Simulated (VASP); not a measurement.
**WSe2: single point with PBE+D3(BJ)**

The system is WSe2, a slab with vacuum.

```
W Se
1.0
     3.24400    0.00000    0.00000
    -1.62200    2.80939    0.00000
     0.00000    0.00000   32.00000
W Se
1 2
Direct
  0.00000 0.00000 0.50000
  0.33333 0.66667 0.55152
  0.66667 0.33333 0.44848
```

```json
{"Program": "VASP 6.6.1", "Task": "single point", "Functional": "PBE", "Dispersion": "D3(BJ)", "Potentials or basis": "VASP PAW PBE potentials, release 64 (W_sv, Se)", "Cutoff": "400 eV", "k mesh": "15 × 15 × 1", "Occupations": "gaussian, width 0.1 eV", "Spin": "no spin polarisation"}
```

```json
{
 "Largest force": "1.537 eV/Å",
 "Band gap on the k mesh": "zero (bands 13 and 14 overlap by 0.49 eV)",
 "Dispersion energy per atom": "-0.350 eV",
 "Work function of the upper face": "4.22 eV",
 "Work function of the lower face": "4.22 eV"
}
```

Forces in eV/Å, atoms in the order of the input:
```
W    0.000  0.000  0.000
Se   0.000  0.000  1.537
Se   0.000  0.000 -1.537
```

Levels at points of the mesh, in eV from the Fermi level:
```tsv
k point	band 9	band 10	band 11	band 12	band 13	band 14	band 15	band 16	band 17	band 18
(0.00, 0.00, 0.00)	-3.87	-3.44	-1.33	-0.92	-0.92	0.11	0.11	3.56	3.73	3.73
```

Run time: 2.8 min on 1 thread of Intel Xeon 8481C, with other jobs on the host, peak memory 0.39 GiB.

Caveat: spin-orbit coupling is left out, which moves the levels of the heavy elements.
